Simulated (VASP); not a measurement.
# MgO (Cmc2_1) in VASP: single point with r2SCAN

Aim: the single point of MgO with r2SCAN.

All numbers are computed with VASP 6.6.1; they aren't measurements. Logs are shortened: lines on timing, memory, paths and dates and some standing lists are left out, and cuts for length are marked.

## 1. The cell of the first run

The structure is orthorhombic, space group Cmc2_1 (No. 36). The conventional cell has a = 3.222 Å, b = 5.695 Å, c = 5.034 Å, α = 90.00°, β = 90.00°, γ = 90.00°. Mg (site symmetry m) has 4 O at 1.96 to 1.97 Å within 2.6 Å. O (site symmetry m) has 4 Mg at 1.96 to 1.97 Å within 2.6 Å.

## 2. Single point, r2SCAN (uniaxial x strain -2.0%)

File POSCAR:

```
MgO
1.0
    3.2224528430      0.0000000001      0.0000000000
   -1.6112264216      2.8476796169      0.0000000000
    0.0000000000      0.0000000000      5.0343664111
Mg O
2 2
Direct
    0.3346460202      0.6692920404     -0.0086419941
    0.6653539798      0.3307079596      0.4913580059
    0.3349960310      0.6699920620      0.3836419941
    0.6650039690      0.3300079380      0.8836419941
```

File INCAR.step1:

```
SYSTEM = MgO
ALGO     = Normal         ! electronic algorithm
EDIFF    = 1E-4           ! SCF threshold, eV
ENCUT    = 520            ! plane-wave cutoff, eV
GGA      = PE             ! functional
ISMEAR   = 0              ! smearing method
LASPH    = .TRUE.         ! aspherical terms in the spheres
LCHARG   = .FALSE.        ! write CHGCAR
LREAL    = .FALSE.        ! projectors in reciprocal space
LWAVE    = .TRUE.         ! write WAVECAR
NBANDS   = 16             ! bands
NELM     = 80             ! most SCF steps
PREC     = Accurate       ! precision mode
SIGMA    = 0.01           ! smearing width, eV
```

File INCAR.step2:

```
SYSTEM = MgO
ALGO     = Normal         ! electronic algorithm
EDIFF    = 1E-6           ! SCF threshold, eV
ENCUT    = 520            ! plane-wave cutoff, eV
ISIF     = 2              ! what is computed and relaxed
ISMEAR   = 0              ! smearing method
ISTART   = 1            
LASPH    = .TRUE.         ! aspherical terms in the spheres
LCHARG   = .TRUE.         ! write CHGCAR
LELF     = .TRUE.         ! ELF
LMIXTAU  = .TRUE.       
LREAL    = .FALSE.        ! projectors in reciprocal space
LVHAR    = .TRUE.       
LWAVE    = .FALSE.        ! write WAVECAR
METAGGA  = R2SCAN         ! meta-GGA
NBANDS   = 16             ! bands
NELM     = 80             ! most SCF steps
PREC     = Accurate       ! precision mode
SIGMA    = 0.01           ! smearing width, eV
```

File KPOINTS:

```
k-points
0
G
  12 12 6
  0 0 0
```

Potentials or basis: VASP PAW PBE potentials, release 64 (Mg, O).

Launch:

```sh
> cat potpaw_PBE.64/Mg/POTCAR potpaw_PBE.64/O/POTCAR > POTCAR
> cp INCAR.step1 INCAR
> mpirun -np 1 vasp_std > vasp.out
> cp INCAR.step2 INCAR
> mpirun -np 1 vasp_std > vasp.out
```

OUTCAR:

```text
SYSTEM = MgO
   EDIFF = 1E-6
   ENCUT = 520
   ISIF = 2
   ISMEAR = 0
   ISTART = 1
   LASPH = .TRUE.
   LREAL = .FALSE.
   METAGGA = R2SCAN
   NELM = 80
   PREC = Accurate

 ion  position               nearest neighbor table
   1  0.335  0.669  0.991-   4 1.96   4 1.96   4 1.96   3 1.97   2 3.14   2 3.14   2 3.14   2 3.14
                             2 3.14   2 3.14
   2  0.665  0.331  0.491-   3 1.96   3 1.96   3 1.96   4 1.97   1 3.14   1 3.14   1 3.14   1 3.14
                             1 3.14   1 3.14
   3  0.335  0.670  0.384-   2 1.96   2 1.96   2 1.96   1 1.97
   4  0.665  0.330  0.884-   1 1.96   1 1.96   1 1.96   2 1.97

  LATTYP: Found a base centered orthorhombic cell.
 ALAT       =     3.2224528430
 B/A-ratio  =     1.7673987833
 C/A-ratio  =     1.5622777606

  Lattice vectors:

 A1 = (   1.6112264216,  -2.8476796169,   0.0000000000)
 A2 = (   1.6112264214,   2.8476796170,   0.0000000000)
 A3 = (   0.0000000000,   0.0000000000,   5.0343664111)

Analysis of symmetry for initial positions (statically):
=====================================================================
 Subroutine PRICEL returns:
 Original cell was already a primitive cell.

 Routine SETGRP: Setting up the symmetry group for a
 base centered orthorhombic supercell.

 Subroutine GETGRP returns: Found  4 space group operations
 (whereof  2 operations were pure point group operations)
 out of a pool of  8 trial point group operations.

The static configuration has the point symmetry C_1h.
 The point group associated with its full space group is C_2v.

Analysis of symmetry for dynamics (positions and initial velocities):
=====================================================================
 Subroutine PRICEL returns:
 Original cell was already a primitive cell.

 Routine SETGRP: Setting up the symmetry group for a
 base centered orthorhombic supercell.

 Subroutine GETGRP returns: Found  4 space group operations
 (whereof  2 operations were pure point group operations)
 out of a pool of  8 trial point group operations.

The dynamic configuration has the point symmetry C_1h.
 The point group associated with its full space group is C_2v.

 Subroutine INISYM returns: Found  4 space group operations
 (whereof  2 operations are pure point group operations),
 and found     1 'primitive' translations

----------------------------------------------------------------------------------------

                                     Primitive cell

  volume of cell :      46.1979

  direct lattice vectors                    reciprocal lattice vectors
     3.222452843  0.000000000  0.000000000     0.310322617  0.175581550  0.000000000
    -1.611226422  2.847679617  0.000000000    -0.000000000  0.351163099  0.000000000
     0.000000000  0.000000000  5.034366411     0.000000000  0.000000000  0.198634727

  length of vectors
     3.222452843  3.271900026  5.034366411     0.356551549  0.351163099  0.198634727

  position of ions in fractional coordinates (direct lattice)
     0.334646020  0.669292040  0.991358006
     0.665353980  0.330707960  0.491358006
     0.334996031  0.669992062  0.383641994
     0.665003969  0.330007938  0.883641994

  ion indices of the primitive-cell ions
   primitive index   ion index
                 1           1
                 2           2
                 3           3
                 4           4

----------------------------------------------------------------------------------------

 KPOINTS: k-points

Automatic generation of k-mesh.
 Grid dimensions read from file:
 generate k-points for:   12   12    6

 Generating k-lattice:

  Cartesian coordinates                     Fractional coordinates (reciprocal lattice)
     0.025860218  0.014631796  0.000000000     0.083333333  0.000000000  0.000000000
    -0.000000000  0.029263592  0.000000000     0.000000000  0.083333333  0.000000000
     0.000000000  0.000000000  0.033105788     0.000000000  0.000000000  0.166666667

  Length of vectors
     0.029712629  0.029263592  0.033105788

  Shift w.r.t. Gamma in fractional coordinates (k-lattice)
     0.000000000  0.000000000  0.000000000

 Subroutine IBZKPT returns following result:
 ===========================================

 Found    172 irreducible k-points:

 Following reciprocal coordinates:
            Coordinates               Weight
  0.000000  0.000000  0.000000      1.000000
  0.083333 -0.000000  0.000000      4.000000
  0.166667  0.000000  0.000000      4.000000
  0.250000  0.000000  0.000000      4.000000
  0.333333  0.000000  0.000000      4.000000
  0.416667 -0.000000  0.000000      4.000000
[... 16 lines left out ...]
  0.333333  0.166667  0.000000      4.000000
  0.416667  0.166667  0.000000      4.000000
 [... further k-points ...]
   k-points           NKPTS =    172   k-points in BZ     NKDIM =    172   number of bands    NBANDS=     16
   number of dos      NEDOS =    301   number of ions     NIONS =      4
   total plane-waves  NPLWV =  23040
   dimension x,y,z NGX =    24 NGY =   24 NGZ =   40
   dimension x,y,z NGXF=    48 NGYF=   48 NGZF=   80
   ions per type =               2   2
   NGX,Y,Z   is equivalent  to a cutoff of  12.38, 12.19, 13.21 a.u.
   NGXF,Y,Z  is equivalent  to a cutoff of  24.76, 24.39, 26.42 a.u.
 SYSTEM =  MgO
   PREC   = accura    normal or accurate (medium, high low for compatibility)
   ISTART =      1    job   : 0-new  1-cont  2-samecut
   ICHARG =      0    charge: 1-file 2-atom 10-const
   ISPIN  =      1    spin polarized calculation?
   LNONCOLLINEAR =      F non collinear calculations
   LSORBIT =      F    spin-orbit coupling
   LASPH  =      T    aspherical Exc in radial PAW
   ENCUT  =  520.0 eV  38.22 Ry    6.18 a.u.   5.99  6.08  9.36*2*pi/ulx,y,z
   NELM   =     80;   NELMIN=  2; NELMDL=  0     # of ELM steps
   EDIFF  = 0.1E-05   stopping-criterion for ELM
   LREAL  =      F    real-space projection
   EDIFFG = 0.1E-04   stopping-criterion for IOM
   NSW    =      0    number of steps for IOM
   IBRION =     -1    ionic relax: 0-MD 1-quasi-New 2-CG
   NFREE  =      0    steps in history (QN), initial steepest desc. (CG)
   ISIF   =      2    stress and relaxation
   ISYM   =      2    0-nonsym 1-usesym 2-fastsym
   POTIM  = 0.5000    time-step for ionic-motion
   TEBEG  =    0.0;   TEEND  =   0.0 temperature during run
   PSTRESS=    0.0 pullay stress
   NELECT =      16.0000    total number of electrons
   NUPDOWN=      -1.0000    fix difference up-down
   EMIN   =  10.00;   EMAX   =-10.00  energy-range for DOS
   EFERMI =   0.00;   METHOD = LEGACY
   ISMEAR =     0;   SIGMA  =   0.01  broadening in eV -4-tet -1-fermi 0-gaus
   EFERMI_NEDOS =   21; number of points for ismear=-14 and -15
   IALGO  =     38    algorithm
   IMIX   =      4    mixing-type and parameters
     AMIX     =   0.40;   BMIX     =  1.00
     AMIX_MAG =   1.60;   BMIX_MAG =  1.00
  volume/ion in A,a.u.               =      11.55        77.94
  Fermi-wavevector in a.u.,A,eV,Ry     =   1.149672  2.172565 17.983445  1.321746
  Thomas-Fermi vector in A             =   2.286340
   LORBIT       =      0    0 simple, 1 ext, 2 COOP (PROOUT), +10 PAW based schemes
   METAGGA = R2SCAN    functional components
   LHFCALC =     F    Hartree Fock is set to
   AEXX    =    0.0000 exact exchange contribution
   IVDW    =     0    specifies the selected vdW correction
   LEPSILON=     F    determine dielectric tensor
   LRPA    =     F    only Hartree local field effects (RPA)
 non-spin polarized calculation
 Gauss-broadening in eV      SIGMA  =   0.01
  energy-cutoff  :      520.00
  volume of cell :       46.20
 maximum number of plane-waves:      1264
   NGX = 11   NGY = 13   NGZ = 19

 number of electron      16.0000007 magnetization

 Free energy of the ion-electron system (eV)
  ---------------------------------------------------
  ext. energy  EPLUGINS =         0.00000000
  ---------------------------------------------------
  free energy    TOTEN  =       -31.84544224 eV

  energy without entropy =      -31.84544224  energy(sigma->0) =      -31.84544224

 E-fermi :   0.8155     XC(G=0): -10.2968

 val. band max:        0.7453860529   @ k =   0.0000   0.0000   0.0000
 cond. band min:       5.1066035621   @ k =   0.0000   0.0000   0.0000
 fundamental gap:      4.3612175092
 Fermi energy:         0.8155359599

 k-point     1 :       0.0000    0.0000    0.0000
  band No.  band energies     occupation
      1     -16.4363      2.00000
      2     -15.6591      2.00000
      3      -2.5407      2.00000
      4       0.0567      2.00000
      5       0.1644      2.00000
      6       0.3703      2.00000
[... 8 lines left out ...]
     15      18.7010      0.00000
     16      18.9680      0.00000

 k-point     2 :       0.0833   -0.0000    0.0000
  band No.  band energies     occupation
      1     -16.3997      2.00000
      2     -15.6449      2.00000
      3      -2.4693      2.00000
      4      -0.0521      2.00000
      5       0.0412      2.00000
      6       0.2058      2.00000
[... 8 lines left out ...]
     15      18.7949      0.00000
     16      18.9075      0.00000

 k-point     3 :       0.1667    0.0000    0.0000
  band No.  band energies     occupation
      1     -16.2966      2.00000
      2     -15.6079      2.00000
      3      -2.2628      2.00000
      4      -0.5675      2.00000
      5      -0.2267      2.00000
      6      -0.0832      2.00000
[... 8 lines left out ...]
     15      17.8800      0.00000
     16      17.9555      0.00000

 k-point     4 :       0.2500    0.0000    0.0000
  band No.  band energies     occupation
      1     -16.1460      2.00000
      2     -15.5631      2.00000
      3      -1.9464      2.00000
      4      -1.2224      2.00000
      5      -0.6622      2.00000
      6      -0.2322      2.00000
[... 8 lines left out ...]
     15      17.1704      0.00000
     16      17.5728      0.00000

 k-point     5 :       0.3333    0.0000    0.0000
  band No.  band energies     occupation
      1     -15.9782      2.00000
      2     -15.5304      2.00000
      3      -1.8156      2.00000
      4      -1.5373      2.00000
      5      -1.0457      2.00000
      6      -0.3613      2.00000
[... 8 lines left out ...]
     15      16.7233      0.00000
     16      17.8747      0.00000

 k-point     6 :       0.4167   -0.0000    0.0000
  band No.  band energies     occupation
      1     -15.8337      2.00000
      2     -15.5249      2.00000
      3      -2.1815      2.00000
      4      -1.3492      2.00000
      5      -1.1260      2.00000
      6      -0.4489      2.00000
[... 8 lines left out ...]
     15      16.5058      0.00000
     16      18.1658      0.00000
[... 267 lines left out ...]
 k-point    21 :       0.1667    0.1667    0.0000
  band No.  band energies     occupation
      1     -16.0739      2.00000
      2     -15.5507      2.00000
      3      -1.7838      2.00000
      4      -1.3651      2.00000
      5      -0.9637      2.00000
      6      -0.1839      2.00000
[... 8 lines left out ...]
     15      16.6701      0.00000
     16      18.1546      0.00000

 k-point    22 :       0.2500    0.1667    0.0000
  band No.  band energies     occupation
      1     -15.9207      2.00000
      2     -15.5283      2.00000
      3      -1.7664      2.00000
      4      -1.4421      2.00000
      5      -1.1290      2.00000
      6      -0.4489      2.00000
[... 8 lines left out ...]
     15      16.3795      0.00000
     16      18.2361      0.00000

 k-point    23 :       0.3333    0.1667    0.0000
  band No.  band energies     occupation
      1     -15.7846      2.00000
      2     -15.5304      2.00000
      3      -2.0518      2.00000
      4      -1.2929      2.00000
      5      -0.9892      2.00000
      6      -0.6988      2.00000
[... 8 lines left out ...]
     15      16.1501      0.00000
     16      18.1966      0.00000

 k-point    24 :       0.4167    0.1667    0.0000
  band No.  band energies     occupation
      1     -15.7187      2.00000
      2     -15.5429      2.00000
      3      -2.1606      2.00000
      4      -1.2877      2.00000
      5      -0.8920      2.00000
      6      -0.7176      2.00000
[... 8 lines left out ...]
     15      16.0748      0.00000
     16      18.1846      0.00000

 [... further k-points ...]

------------------------ aborting loop because EDIFF is reached ----------------------------------------

  FORCE on cell =-STRESS in cart. coord.  units (eV):
  Direction    XX          YY          ZZ          XY          YZ          ZX
  --------------------------------------------------------------------------------------
  -------------------------------------------------------------------------------------
  Total        1.0833002      0.4755342      0.4494538      0.0000000     -0.0000000      0.0000000
  in kB       37.5696270     16.4918684     15.5873814      0.0000000     -0.0000000      0.0000000
  external PRESSURE =      23.2162923 kB  Pullay stress =       0.0000000 kB

 VOLUME and BASIS-vectors are now :
 -----------------------------------------------------------------------------
  energy-cutoff  :      520.00
  volume of cell :       46.20
      direct lattice vectors                 reciprocal lattice vectors
     3.222452843  0.000000000  0.000000000     0.310322617  0.175581550  0.000000000
    -1.611226422  2.847679617  0.000000000    -0.000000000  0.351163099  0.000000000
     0.000000000  0.000000000  5.034366411     0.000000000  0.000000000  0.198634727

 POSITION                                       TOTAL-FORCE (eV/Angst)
 -----------------------------------------------------------------------------------
     -0.00000      1.90593      4.99086         0.000000     -0.001039      0.003417
      1.61123      0.94175      2.47368        -0.000000      0.001039      0.003417
     -0.00000      1.90792      1.93139        -0.000000      0.002078     -0.003417
      1.61123      0.93976      4.44858         0.000000     -0.002078     -0.003417
 -----------------------------------------------------------------------------------
    total drift:                                0.000000      0.000000     -0.007929

  FREE ENERGIE OF THE ION-ELECTRON SYSTEM (eV)
  ---------------------------------------------------
  free  energy   TOTEN  =       -31.8454422358 eV

  energy  without entropy=      -31.8454422358  energy(sigma->0) =      -31.84544224
```

Run time: 5.2 min. Hardware: 1 thread of AMD EPYC 7R13 (Zen 3), shared host; peak memory 0.22 GiB.

What came out:

| Property | Result |
| --- | --- |
| Free energy | -31.8454 eV |
| Pressure | 2.3 GPa |
| Largest force | 0.004 eV/Å |
| Band gap on the k mesh | 4.36 eV |

Forces in eV/Å, atoms in the order of the input:
```
Mg   0.000 -0.001  0.003
Mg   0.000  0.001  0.003
O    0.000  0.002 -0.003
O    0.000 -0.002 -0.003
```

Stress tensor (GPa, compression positive):
```
3.76 0.00 0.00
0.00 1.65 0.00
0.00 0.00 1.56
```

Levels at points of the mesh, in eV from the valence-band top:
| k point | band 5 | band 6 | band 7 | band 8 | band 9 | band 10 | band 11 | band 12 |
| --- | --- | --- | --- | --- | --- | --- | --- | --- |
| (0.00, 0.00, 0.00) | -0.58 | -0.38 | -0.30 | 0.00 | 4.36 | 9.62 | 11.30 | 15.29 |
| (0.50, 0.00, 0.00) | -1.69 | -1.23 | -0.76 | -0.47 | 8.74 | 8.90 | 10.32 | 11.91 |
| (0.00, 0.50, 0.00) | -1.73 | -1.09 | -0.80 | -0.37 | 8.75 | 8.94 | 10.34 | 11.89 |
| (0.00, 0.00, 0.50) | -0.54 | -0.54 | -0.44 | -0.44 | 6.87 | 6.87 | 14.32 | 14.32 |
| (0.50, 0.00, 0.50) | -0.87 | -0.87 | -0.70 | -0.70 | 8.27 | 8.27 | 12.02 | 12.02 |
| (0.00, 0.50, 0.50) | -0.75 | -0.75 | -0.69 | -0.69 | 8.26 | 8.26 | 11.95 | 11.95 |

Caveat: the cell differs from its parent crystal (uniaxial x strain -2.0%); the structure was generated, so it needn't be the stable form of MgO; the PAW data sets were made with another functional, which shifts forces and pressure a little. A k mesh can miss the band edges.
